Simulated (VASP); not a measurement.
# Hf5S9 (a cell with a defect) in VASP: a series of runs

Hf5S9 (a cell with a defect) is run at these levels: PBE+D3(BJ); tasks: single point, relaxation of the atoms.

Everything below comes from runs of VASP 6.6.1. Logs are shortened: lines on timing, memory, paths and dates and some standing lists are left out, and cuts for length are marked.

## Step 1: The cell of the first run

The cell holds a defect, 28 atoms: a = 8.503 Å, b = 8.503 Å, c = 8.503 Å, α = 79.00°, β = 79.00°, γ = 79.00°.

## Step 2: Single point, PBE+D3(BJ) (with an interstitial atom, then relaxed in part)

The input, INCAR:

```
PREC = Accurate
ENCUT = 520
EDIFF = 1E-6
ISMEAR = 0
SIGMA = 0.01
LREAL = Auto
LASPH = T
NELM = 80
ALGO = Normal
ISIF = 2
LWAVE = F
LCHARG = F
GGA = PE
IVDW = 12
NBANDS = 124
NELECT = 206.0
LUSENCCL = F
```

The input, KPOINTS:

```
Automatic mesh
0
Gamma
  2 2 2
  0.5 0.5 0.5
```

The input, POSCAR:

```
Hf5S9
1.0
    0.0000000000      6.2455376308     -5.7703876601
    5.4087942486     -3.1227688154     -5.7703876601
   -5.4087942486     -3.1227688154     -5.7703876601
Hf S
10 18
Direct
   -0.0095095934      0.3128605924      0.6569154899
    0.3540806893      0.0225024914      0.6674178833
   -0.0095612828      0.6587651762      0.3109289858
    0.6443517500      0.6588443089      0.6569320205
    0.3361234858      0.3244618226      0.3226124438
    0.0008830611      0.0224623061      1.0205558642
    0.6560179196      0.0045654489      0.3225240286
    0.3541195443      0.6693262878      1.0206064323
    0.6560930503      0.3244178161      1.0026075897
    1.0247520872      0.6929903464      0.6912454496
    0.8511594008      0.2070378305      0.2051628087
    0.1910253094      0.8593752329      0.2096792061
    0.8530286612      0.5214696927      0.8628304416
    0.5386760551      0.5194560299      0.2051476971
    0.1910885165      0.2115336703      0.8575615449
    0.8530941878      0.8646032634      0.5196110481
    0.5431754944      0.8594277107      0.8575412167
    0.1963718600      0.5214487573      0.5195354611
    0.5387128155      0.2070571087      0.5176057570
    0.1462867313      0.1272058453      0.4715020582
    0.4589808760      0.8146304658      0.4713697335
    0.1463034216      0.4733102420      0.1253889881
    0.7988577849      0.4672065530      0.4654013505
    0.4613765565      0.1296983478      0.1278972949
    0.1603067830      0.8286412864      0.8267752866
    0.8049316823      0.8146206910      0.1254677570
    0.4589529250      0.4732766680      0.8128021692
    0.8050188217      0.1272301853      0.8127538767
```

Potentials or basis: VASP PAW PBE potentials, release 64 (Hf_pv, S).

The run is started by

```
$ cat potpaw_PBE.64/Hf_pv/POTCAR potpaw_PBE.64/S/POTCAR > POTCAR
$ mpirun -np 1 vasp_std > vasp.out
```

OUTCAR:

```text
PREC = Accurate
   ENCUT = 520
   EDIFF = 1E-6
   ISMEAR = 0
   LREAL = Auto
   LASPH = T
   NELM = 80
   ISIF = 2
   GGA = PE
   IVDW = 12
   NELECT = 206.0
 IVDW          = 12

 ion  position               nearest neighbor table
   1  0.990  0.313  0.657-  20 2.47  28 2.47  23 2.53  15 2.56  18 2.68  13 2.68  10 3.37   2 3.57
                             6 3.57   5 3.68   9 3.68   3 3.74   4 3.74
   2  0.354  0.023  0.667-  19 2.44  15 2.53  17 2.53  25 2.57  20 2.58  21 2.58   5 3.52   7 3.52
                             1 3.57   4 3.57   6 3.82   8 3.82
   3  0.990  0.659  0.311-  26 2.47  22 2.47  23 2.53  12 2.56  16 2.68  18 2.68  10 3.37   8 3.57
                             6 3.57   5 3.68   7 3.68   1 3.74   4 3.74
   4  0.644  0.659  0.657-  21 2.47  27 2.47  23 2.53  17 2.56  16 2.68  13 2.68  10 3.37   8 3.57
                             2 3.57   9 3.68   7 3.68   3 3.74   1 3.74
   5  0.336  0.324  0.323-  24 2.51  22 2.54  20 2.54  14 2.55  19 2.55  18 2.56   7 3.46   9 3.46
                             2 3.52   8 3.52   1 3.68   3 3.68
   6  0.001  0.022  0.021-  11 2.44  15 2.53  12 2.53  25 2.57  28 2.58  26 2.58   9 3.52   7 3.52
                             1 3.57   3 3.57   2 3.82   8 3.82
   7  0.656  0.005  0.323-  24 2.51  21 2.54  26 2.54  19 2.55  11 2.55  16 2.57   9 3.46   5 3.46
                             6 3.52   2 3.52   4 3.68   3 3.68
   8  0.354  0.669  0.021-  14 2.44  12 2.53  17 2.53  25 2.57  22 2.58  27 2.58   5 3.52   9 3.52
                             4 3.57   3 3.57   2 3.82   6 3.82
   9  0.656  0.324  0.003-  24 2.51  27 2.54  28 2.54  14 2.55  11 2.55  13 2.56   7 3.46   5 3.46
                             6 3.52   8 3.52   1 3.68   4 3.68
  10  0.025  0.693  0.691-  25 2.35  13 2.36  18 2.36  16 2.36   1 3.37   3 3.37   4 3.37
  11  0.851  0.207  0.205-   6 2.44   7 2.55   9 2.55
  12  0.191  0.859  0.210-   8 2.53   6 2.53   3 2.56
  13  0.853  0.521  0.863-  10 2.36   9 2.56   1 2.68   4 2.68
  14  0.539  0.519  0.205-   8 2.44   5 2.55   9 2.55
  15  0.191  0.212  0.858-   2 2.53   6 2.53   1 2.56
  16  0.853  0.865  0.520-  10 2.36   7 2.57   4 2.68   3 2.68
  17  0.543  0.859  0.858-   8 2.53   2 2.53   4 2.56
  18  0.196  0.521  0.520-  10 2.36   5 2.56   1 2.68   3 2.68
  19  0.539  0.207  0.518-   2 2.44   7 2.55   5 2.55
  20  0.146  0.127  0.472-   1 2.47   5 2.54   2 2.58
  21  0.459  0.815  0.471-   4 2.47   7 2.54   2 2.58
  22  0.146  0.473  0.125-   3 2.47   5 2.54   8 2.58
  23  0.799  0.467  0.465-   1 2.53   3 2.53   4 2.53
  24  0.461  0.130  0.128-   7 2.51   9 2.51   5 2.51
  25  0.160  0.829  0.827-  10 2.35   8 2.57   6 2.57   2 2.57
  26  0.805  0.815  0.125-   3 2.47   7 2.54   6 2.58
  27  0.459  0.473  0.813-   4 2.47   9 2.54   8 2.58
  28  0.805  0.127  0.813-   1 2.47   9 2.54   6 2.58

  LATTYP: Found a trigonal (rhomboedric) cell.
 ALAT       =     8.5031825833
 COS(alpha) =     0.1907775758

  Lattice vectors:

 A1 = (   0.0000000000,   6.2455376308,  -5.7703876601)
 A2 = (   5.4087942486,  -3.1227688154,  -5.7703876601)
 A3 = (  -5.4087942486,  -3.1227688154,  -5.7703876601)

Analysis of symmetry for initial positions (statically):
=====================================================================
 Subroutine PRICEL returns:
 Original cell was already a primitive cell.

 Routine SETGRP: Setting up the symmetry group for a
 trigonal (rhombohedral) supercell.

 Subroutine GETGRP returns: Found  1 space group operations
 (whereof  1 operations were pure point group operations)
 out of a pool of 12 trial point group operations.

The static configuration has the point symmetry C_1 .

Analysis of symmetry for dynamics (positions and initial velocities):
=====================================================================
 Subroutine PRICEL returns:
 Original cell was already a primitive cell.

 Routine SETGRP: Setting up the symmetry group for a
 trigonal (rhombohedral) supercell.

 Subroutine GETGRP returns: Found  1 space group operations
 (whereof  1 operations were pure point group operations)
 out of a pool of 12 trial point group operations.

The dynamic configuration has the point symmetry C_1 .

 Subroutine INISYM returns: Found  1 space group operations
 (whereof  1 operations are pure point group operations),
 and found     1 'primitive' translations

----------------------------------------------------------------------------------------

[... 70 lines left out ...]
                27          27
                28          28

----------------------------------------------------------------------------------------

 KPOINTS: Automatic mesh

Automatic generation of k-mesh.
 Grid dimensions read from file:
 generate k-points for:    2    2    2

 Generating k-lattice:

  Cartesian coordinates                     Fractional coordinates (reciprocal lattice)
     0.000000000  0.053371439 -0.028883097     0.500000000 -0.000000000 -0.000000000
     0.046221022 -0.026685720 -0.028883097    -0.000000000  0.500000000  0.000000000
    -0.046221022 -0.026685720 -0.028883097    -0.000000000  0.000000000  0.500000000

  Length of vectors
     0.060685615  0.060685615  0.060685615

  Shift w.r.t. Gamma in fractional coordinates (k-lattice)
     0.500000000  0.500000000  0.500000000

 Subroutine IBZKPT returns following result:
 ===========================================

 Found      4 irreducible k-points:

 Following reciprocal coordinates:
            Coordinates               Weight
  0.250000  0.250000  0.250000      2.000000
 -0.250000  0.250000  0.250000      2.000000
  0.250000 -0.250000  0.250000      2.000000
  0.250000  0.250000 -0.250000      2.000000
   k-points           NKPTS =      4   k-points in BZ     NKDIM =      4   number of bands    NBANDS=    124
   number of dos      NEDOS =    301   number of ions     NIONS =     28
   total plane-waves  NPLWV = 262144
   dimension x,y,z NGX =    64 NGY =   64 NGZ =   64
   dimension x,y,z NGXF=   128 NGYF=  128 NGZF=  128
   ions per type =              10  18
   NGX,Y,Z   is equivalent  to a cutoff of  12.51, 12.51, 12.51 a.u.
   NGXF,Y,Z  is equivalent  to a cutoff of  25.03, 25.03, 25.03 a.u.
 SYSTEM =  unknown system
   PREC   = accura    normal or accurate (medium, high low for compatibility)
   ISTART =      0    job   : 0-new  1-cont  2-samecut
   ICHARG =      2    charge: 1-file 2-atom 10-const
   ISPIN  =      1    spin polarized calculation?
   LNONCOLLINEAR =      F non collinear calculations
   LSORBIT =      F    spin-orbit coupling
   LASPH  =      T    aspherical Exc in radial PAW
   ENCUT  =  520.0 eV  38.22 Ry    6.18 a.u.  15.81 15.81 15.81*2*pi/ulx,y,z
   NELM   =     80;   NELMIN=  2; NELMDL= -5     # of ELM steps
   EDIFF  = 0.1E-05   stopping-criterion for ELM
   LREAL  =      T    real-space projection
   EDIFFG = 0.1E-04   stopping-criterion for IOM
   NSW    =      0    number of steps for IOM
   IBRION =     -1    ionic relax: 0-MD 1-quasi-New 2-CG
   NFREE  =      0    steps in history (QN), initial steepest desc. (CG)
   ISIF   =      2    stress and relaxation
   ISYM   =      2    0-nonsym 1-usesym 2-fastsym
   POTIM  = 0.5000    time-step for ionic-motion
   TEBEG  =    0.0;   TEEND  =   0.0 temperature during run
   PSTRESS=    0.0 pullay stress
   NELECT =     206.0000    total number of electrons
   NUPDOWN=      -1.0000    fix difference up-down
   EMIN   =  10.00;   EMAX   =-10.00  energy-range for DOS
   EFERMI =   0.00;   METHOD = LEGACY
   ISMEAR =     0;   SIGMA  =   0.01  broadening in eV -4-tet -1-fermi 0-gaus
   EFERMI_NEDOS =   21; number of points for ismear=-14 and -15
   IALGO  =     38    algorithm
   IMIX   =      4    mixing-type and parameters
     AMIX     =   0.40;   BMIX     =  1.00
     AMIX_MAG =   1.60;   BMIX_MAG =  1.00
  volume/ion in A,a.u.               =      20.89       140.94
  Fermi-wavevector in a.u.,A,eV,Ry     =   1.156197  2.184895 18.188143  1.336791
  Thomas-Fermi vector in A             =   2.292819
   LORBIT       =      0    0 simple, 1 ext, 2 COOP (PROOUT), +10 PAW based schemes
   GGA     = PE    functional components
   LHFCALC =     F    Hartree Fock is set to
   AEXX    =    0.0000 exact exchange contribution
   IVDW    =    12    specifies the selected vdW correction
   LEPSILON=     F    determine dielectric tensor
   LRPA    =     F    only Hartree local field effects (RPA)
 non-spin polarized calculation
 Gauss-broadening in eV      SIGMA  =   0.01
  energy-cutoff  :      520.00
  volume of cell :      584.79
 maximum number of plane-waves:     15755
   NGX = 31   NGY = 31   NGZ = 31

 number of electron     206.0000000 magnetization

 Free energy of the ion-electron system (eV)
  ---------------------------------------------------
  ext. energy  EPLUGINS =         0.00000000
  ---------------------------------------------------
  free energy    TOTEN  =      -225.65844998 eV

  energy without entropy =     -225.65818929  energy(sigma->0) =     -225.65831963

 E-fermi :   4.9321     XC(G=0): -10.0165

 val. band max:        4.9141064270   @ k =  -0.2500   0.2500   0.2500
 cond. band min:       4.9491147928   @ k =   0.2500   0.2500   0.2500
 fundamental gap:      0.0350083659
 Fermi energy:         4.9321000731

 k-point     1 :       0.2500    0.2500    0.2500
  band No.  band energies     occupation
      1     -26.8624      2.00000
      2     -26.8619      2.00000
      3     -26.8584      2.00000
      4     -26.6225      2.00000
      5     -26.6192      2.00000
      6     -26.6171      2.00000
[... 461 lines left out ...]
    114       6.6508      0.00000
    115       6.6634      0.00000
 [bands above 115 left out]

------------------------ aborting loop because EDIFF is reached ----------------------------------------

 Edisp (eV)  -10.05652

 E8    (eV) :    -4.3906

  FORCE on cell =-STRESS in cart. coord.  units (eV):
  Direction    XX          YY          ZZ          XY          YZ          ZX
  --------------------------------------------------------------------------------------
  -------------------------------------------------------------------------------------
  Total     -15.93006   -15.93546   -11.84123    -0.01245     0.00181     0.00781
  in kB     -43.64470   -43.65948   -32.44224    -0.03412     0.00496     0.02139
  external pressure =      -39.92 kB  Pullay stress =        0.00 kB

 VOLUME and BASIS-vectors are now :
 -----------------------------------------------------------------------------
  energy-cutoff  :      520.00
  volume of cell :      584.79
      direct lattice vectors                 reciprocal lattice vectors
     0.000000000  6.245537631 -5.770387660     0.000000000  0.106742879 -0.057766194
     5.408794249 -3.122768815 -5.770387660     0.092442045 -0.053371439 -0.057766194
    -5.408794249 -3.122768815 -5.770387660    -0.092442045 -0.053371439 -0.057766194

 POSITION                                       TOTAL-FORCE (eV/Angst)
 -----------------------------------------------------------------------------------
     -1.86092      3.15776    -11.31150        -0.013744      0.005054     -0.006806
     -3.48821      0.05696     -6.02429         0.006043      0.003795      0.010660
      1.88137      3.15769    -11.31073         0.011750      0.007603     -0.006876
      0.01034     -0.08454    -11.31070        -0.002948     -0.009498     -0.006370
      0.01000      0.07861     -5.67343        -0.000666      0.015122      0.007675
      0.01031     -0.12882     -0.25333        -0.000759     -0.005661      0.007198
[... 20 lines left out ...]
     -1.83642     -1.14972    -10.06951         0.006257      0.005618     -0.064993
     -3.70786      2.09242    -10.06934         0.008679      0.000788     -0.064062
 -----------------------------------------------------------------------------------
    total drift:                                0.013430     -0.001175      0.005302

  FREE ENERGIE OF THE ION-ELECTRON SYSTEM (eV)
  ---------------------------------------------------
  free  energy   TOTEN  =      -235.7149657544 eV

  energy  without entropy=     -235.7147050573  energy(sigma->0) =     -235.71483541
```

It took 72 s on 1 × NVIDIA H100 80GB with 1 thread of AMD EPYC 7R13 (Zen 3), shared host; peak memory 1.6 GiB.

Results:

| Property | Result |
| --- | --- |
| Free energy | -235.7150 eV |
| Largest force | 0.079 eV/Å |
| Dispersion energy per atom | -0.359 eV |

Forces in eV/Å, atoms in the order of the input:
```
Hf  -0.014  0.005 -0.007
Hf   0.006  0.004  0.011
Hf   0.012  0.008 -0.007
Hf  -0.003 -0.009 -0.006
Hf  -0.001  0.015  0.008
Hf  -0.001 -0.006  0.007
Hf   0.009 -0.003  0.000
Hf  -0.009  0.002  0.010
Hf  -0.015 -0.007  0.001
Hf   0.003 -0.001  0.031
S    0.000  0.009  0.070
S    0.002  0.001  0.062
S    0.025  0.014  0.037
S    0.009 -0.005  0.068
S   -0.002  0.000  0.063
S   -0.023  0.013  0.035
S    0.000 -0.003  0.065
S    0.000 -0.031  0.035
S   -0.011 -0.007  0.071
S    0.005 -0.006 -0.067
S   -0.004  0.003 -0.066
S   -0.004 -0.006 -0.066
S    0.002  0.002 -0.066
S    0.004 -0.002 -0.079
S   -0.001  0.003 -0.017
S   -0.006  0.001 -0.063
S    0.006  0.006 -0.065
S    0.009  0.001 -0.064
```

Caveat: the cell carries a net charge on a neutralising background, which shifts energy and pressure; the cell differs from its parent crystal (with an interstitial atom, then relaxed in part); the cell is charged against a uniform background, so pressure and absolute levels hang on convention; spin-orbit coupling is left out, which moves the levels of the heavy elements.

## Step 3: Single point, PBE+D3(BJ), collinear spin (with an interstitial atom, then relaxed in part)

The input, INCAR:

```
SYSTEM = Hf5S9
PREC     = Accurate       ! precision mode
ENCUT    = 520            ! plane-wave cutoff, eV
EDIFF    = 1E-7           ! SCF threshold, eV
ISMEAR   = 0              ! smearing method
SIGMA    = 0.01           ! smearing width, eV
LREAL    = Auto         
LASPH    = .TRUE.         ! aspherical terms in the spheres
NELM     = 150            ! most SCF steps
ALGO     = Normal         ! electronic algorithm
ISIF     = 2              ! what is computed and relaxed
LWAVE    = .FALSE.        ! write WAVECAR
LCHARG   = .FALSE.        ! write CHGCAR
ISPIN    = 2              ! spin polarisation
MAGMOM   = 0 0 0 0 0 0 0 0 0 0.2 0 0 0.2 0 0 0.2 0 0.2 0 0 0 0 0 0 0.2 0 0 0 ! initial moments
LORBIT   = 11             ! projections on sites
LMAXMIX  = 4              ! l up to which the mixer works
GGA      = PE             ! functional
IVDW     = 12             ! dispersion correction
NELECT   = 205.0        
NBANDS   = 128            ! bands
LUSENCCL = .FALSE.
```

KPOINTS is that of step 2.

The input, POSCAR:

```
Hf5S9
1.0
    0.0000000000      6.2455376308     -5.7703876601
    5.4087942486     -3.1227688154     -5.7703876601
   -5.4087942486     -3.1227688154     -5.7703876601
Hf S
10 18
Direct
   -0.0104829343      0.3100401693      0.6558385100
    0.3556775221      0.0242204072      0.6696868973
   -0.0104795465      0.6580392612      0.3077880150
    0.6414706651      0.6580467992      0.6558244957
    0.3349413115      0.3239453494      0.3217496752
    0.0034032847      0.0242511195      1.0220065683
    0.6553949996      0.0034871199      0.3217275666
    0.3557391129      0.6719365874      1.0220382491
    0.6554641210      0.3239742411      1.0012486577
    1.0255792797      0.6940910543      0.6918903839
    0.8494454496      0.2074867559      0.2052966324
    0.1908097655      0.8593378349      0.2111496942
    0.8535806575      0.5221290839      0.8609121999
    0.5389797263      0.5179469294      0.2052946488
    0.1908364351      0.2133523788      0.8571337445
    0.8535755906      0.8630826114      0.5198823533
    0.5448163763      0.8593532922      0.8571274406
    0.1945775650      0.5221181778      0.5198577992
    0.5389632839      0.2074800696      0.5157733419
    0.1473031692      0.1270871345      0.4711792550
    0.4585859257      0.8158264704      0.4711478029
    0.1473308204      0.4733594203      0.1249073025
    0.7987020774      0.4672268180      0.4650358677
    0.4619286799      0.1304483926      0.1282242018
    0.1611528214      0.8296536275      0.8274775081
    0.8048279168      0.8158469948      0.1249272973
    0.4585881752      0.4733679168      0.8136564297
    0.8048673292      0.1270888189      0.8136373233
```

Potentials or basis: VASP PAW PBE potentials, release 64 (Hf_pv, S).

The run is started by

```
$ cat potpaw_PBE.64/Hf_pv/POTCAR potpaw_PBE.64/S/POTCAR > POTCAR
$ mpirun -np 1 vasp_std > vasp.out
```

Wall time 2.9 min (1 × NVIDIA H100 80GB with 1 thread of AMD EPYC 7R13 (Zen 3), shared host); peak memory 1.8 GiB.

Results (log left out):

```yaml
Free_energy: -240.6702 eV
Largest_force: 0.078 eV/Å
Net_moment: 1.00 μB per cell
Site_moments: Hf +0.05, +0.03, +0.07 (each value once); S +0.00, +0.01, -0.00, +0.02 (each value once) μB
Valence_electrons_inside_the_program's_atomic_spheres: Hf 8.23, 8.24, 8.25, 8.45 (each value once); S 3.75, 3.77, 3.85 (each value once)
Dispersion_energy_per_atom: -0.359 eV
```

Forces in eV/Å, atoms in the order of the input:
```
Hf  -0.014  0.009  0.002
Hf   0.004  0.003  0.007
Hf   0.014  0.007  0.001
Hf  -0.001 -0.014 -0.001
Hf  -0.001  0.021  0.003
Hf  -0.001 -0.005  0.006
Hf   0.017 -0.009  0.001
Hf  -0.006  0.003  0.009
Hf  -0.019 -0.011  0.002
Hf   0.001 -0.001  0.028
S    0.001  0.013  0.072
S    0.004  0.004  0.067
S    0.029  0.016  0.033
S    0.010 -0.008  0.071
S   -0.007  0.003  0.067
S   -0.030  0.016  0.032
S    0.000 -0.005  0.068
S   -0.001 -0.034  0.030
S   -0.009 -0.006  0.073
S    0.007 -0.010 -0.069
S   -0.004  0.010 -0.068
S   -0.005 -0.010 -0.069
S    0.001  0.002 -0.063
S    0.002 -0.001 -0.078
S   -0.001  0.000 -0.019
S   -0.010  0.000 -0.068
S    0.005  0.011 -0.069
S    0.013 -0.002 -0.067
```

Levels at points of the mesh, in eV from the Fermi level:
Spin up:
| k point | band 99 | band 100 | band 101 | band 102 | band 103 | band 104 | band 105 | band 106 | band 107 | band 108 |
| --- | --- | --- | --- | --- | --- | --- | --- | --- | --- | --- |
| (0.25, 0.25, 0.25) | -1.94 | -1.85 | -1.37 | -1.37 | -0.06 | 0.02 | 0.02 | 0.48 | 0.53 | 0.53 |
Spin down:
```csv
k point,band 100,band 101,band 102,band 103,band 104,band 105
"(0.25, 0.25, 0.25)",-1.83,-1.36,-1.36,0.04,0.09,0.09
```

Caveat: the cell carries a net charge on a neutralising background, which shifts energy and pressure; the cell differs from its parent crystal (with an interstitial atom, then relaxed in part); the cell is charged against a uniform background, so pressure and absolute levels hang on convention; spin-orbit coupling is left out, which moves the levels of the heavy elements.

(Continued in part 2 of 2.)
